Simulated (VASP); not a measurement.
# AcTe: relaxation of shape and atoms at fixed volume with PBEsol

Crystal: AcTe.

```xyz
2
Lattice="2.3648 1.3653 3.8602 -2.3648 1.3653 3.8602 0.0000 -2.7307 3.8602" Properties=species:S:1:pos:R:3 pbc="T T T"
Ac    0.0000    0.0000    5.7903
Te    0.0000    0.0000    0.0000
```

```json
{
  "Program": "VASP 6.6.1",
  "Task": "relaxation of shape and atoms at fixed volume",
  "Functional": "PBEsol",
  "Potentials or basis": "VASP PAW PBE potentials, release 64 (Ac, Te)",
  "Cutoff": "600 eV",
  "k mesh": "8 × 8 × 8",
  "Occupations": "gaussian, width 0.05 eV",
  "Spin": "no spin polarisation",
  "Dipole correction": "no",
  "Further INCAR settings": "ALGO = Normal; EDIFF = 1e-06; IBRION = 2; EDIFFG = -0.01; NSW = 60; ISIF = 4"
}
```

```
Pressure after relaxing : -2.1 GPa
Band gap on the k mesh  : zero (an odd number of electrons rules out a gap without spin polarisation)
```

Final structure:
```
CELL_PARAMETERS angstrom
2.36484 1.36534 3.86018
-2.36484 1.36534 3.86018
0.00000 -2.73069 3.86018
ATOMIC_POSITIONS crystal
Ac 0.50000 0.50000 0.50000
Te 0.00000 0.00000 0.00000
```

Levels at points of the mesh, in eV from the Fermi level:
```
           k point  band 5  band 6  band 7  band 8  band 9  band 10  band 11  band 12
(0.00, 0.00, 0.00)  -12.40   -2.59   -2.59   -2.59    0.03     0.03     0.04     0.25
(0.50, 0.00, 0.00)  -11.23   -5.42   -3.97   -3.97    1.29     2.32     2.46     2.47
(0.50, 0.50, 0.00)  -12.07   -3.54   -2.86   -2.86   -1.61     1.66     1.96     3.47
(0.50, 0.50, 0.50)  -11.23   -5.42   -3.97   -3.97    1.29     2.33     2.47     2.47
```

Wall time 74 s on 1 thread of Intel(R) Xeon(R) Platinum 8488C (Sapphire Rapids), with other jobs on the host, peak memory 0.32 GiB.

Caveat: the PAW data sets were made with another functional, which shifts forces and pressure a little; spin-orbit coupling is left out, which moves the levels of the heavy elements; an odd number of electrons without spin polarisation forces a metal; a magnetic or distorted state may lie lower.
